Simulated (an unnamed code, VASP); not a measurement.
One calculation of Si4B, two programs

```
Si B
1.0
     3.45728    0.00000    0.00000
    -1.72864    2.99409    0.00000
     0.00000    0.00000    6.81200
Si B
4 1
Direct
  0.50000 0.00000 0.00000
  0.00000 0.50000 0.00000
  0.50000 0.50000 0.00000
  0.00000 0.00000 0.50000
  0.00000 0.00000 0.00000
```

Alike in both runs: task relaxation of cell and atoms; functional PBE; k mesh 6 × 6 × 4; occupations gaussian, width 0.1 eV; no spin polarisation.

|  | VASP | unnamed code |
| --- | --- | --- |
| version | VASP 6.6.1 | unnamed code |
| potentials or method | VASP PAW PBE potentials, release 64 (Si, B), cutoff 600 eV | scalar-relativistic, plane waves, PAW |
| valence electrons in the cell | 19 | 19 |

|  | VASP | unnamed code | unnamed code less VASP |
| --- | --- | --- | --- |
| gap on the k mesh at the Fermi level, each at its own relaxed structure (eV) | none | none | - |
| relaxed volume (Å³/atom) | 16.40 | 16.42 | +0.021 |
| relaxed cell length with the largest relative difference (Å) | 4.919 | 4.923 | +0.0040 |

A gap of «none» marks a metal or a gap that the smearing closes.

Noted on VASP's run: the volume moved by over 15 %.

Cost of the runs:

- unnamed code: 43 s of wall time on 1 thread of an Intel Xeon at 2.7 GHz, started by `dft run input.yaml --threads 1 --pin off --max-ram 2560MiB --backend cpu --events-out ev --progress --plain --runs-dir out`.

Each time is that of a single run on a shared host, so it is rough. The unnamed code's time covers its whole relaxation, of 20 steps. The unnamed code was a development build.
